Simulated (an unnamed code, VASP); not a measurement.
# C3F4: VASP beside the unnamed code

```
C F
1.0
     8.81991    0.00000    0.00000
     0.00000    5.45541    0.00000
     0.00000    0.00000    8.79041
C F
12 16
Cartesian
  0.0000 4.9905 6.5928
  4.4100 3.1926 2.1976
  0.0000 0.4649 2.1976
  4.4100 2.2628 6.5928
  8.3585 3.6819 6.1244
  4.8714 4.5012 1.7292
  3.9485 4.5012 2.6661
  0.4614 3.6819 7.0613
  0.4614 1.7735 2.6661
  3.9485 0.9542 7.0613
  4.8714 0.9542 6.1244
  8.3585 1.7735 1.7292
  0.7757 0.3756 5.8275
  3.6343 2.3521 1.4322
  5.1856 2.3521 2.9630
  8.0442 0.3756 7.3582
  8.0442 5.0798 2.9630
  5.1856 3.1033 7.3582
  3.6343 3.1033 5.8275
  0.7757 5.0798 1.4322
  7.5612 3.0298 5.3125
  5.6687 5.1534 0.9173
  3.1512 5.1534 3.4779
  1.2587 3.0298 7.8731
  1.2587 2.4256 3.4779
  3.1512 0.3021 7.8731
  5.6687 0.3021 5.3125
  7.5612 2.4256 0.9173
```

Alike in both runs: functional PBE; k mesh 2 × 4 × 2; occupations gaussian, width 0.1 eV; no spin polarisation.

The unnamed code relaxed the structure, and its values are those at the end. VASP's run is a single point on that final structure, the one shown.

|  | VASP | unnamed code |
| --- | --- | --- |
| version | VASP 6.6.1 | unnamed code |
| potentials or method | VASP PAW PBE potentials, release 64 (C, F) | scalar-relativistic, plane waves, PAW |
| plane-wave cutoff (eV) | 520 | 420 |
| valence electrons in the cell | 160 | 160 |

The unnamed code gave:

```
gap on the k mesh at the Fermi level (eV) : 5.00
least direct gap on the mesh (eV)         : 5.01
pressure (GPa)                            : 0.3
rms of the force components (eV/Å)        : 0.007
```

**Question.** Which values does VASP return?

**Answer.** gap on the k mesh at the Fermi level (eV): 4.99; least direct gap on the mesh (eV): 5.01; pressure (GPa): 1.0; rms of the force components (eV/Å): 0.215.

One of these differences is far larger than is usual between the two programs; its cause wasn't traced. The functional is the same, so the differences come from potentials, cutoffs and numerics.

Run times:

|  | VASP | unnamed code |
| --- | --- | --- |
| wall time | not given | 20 min |
| run on | 1 MPI rank | 1 thread |
| processor | AMD EPYC 7R13 (Zen 3) | Intel Xeon at 2.5 GHz (Skylake/Cascade Lake) |
| GPUs | 1 NVIDIA H100 GPU | none |
| launch command | `mpirun -np 1 vasp_std > vasp.out` | `dft run input.yaml --threads 1 --pin off --max-ram 2560MiB --backend cpu --events-out ev --progress --plain --runs-dir out` |

Each time is that of a single run on a host shared with other jobs, which can slow it. The unnamed code's time covers its whole relaxation, of 13 steps. The unnamed code was a development build. These times show the scale of the cost.
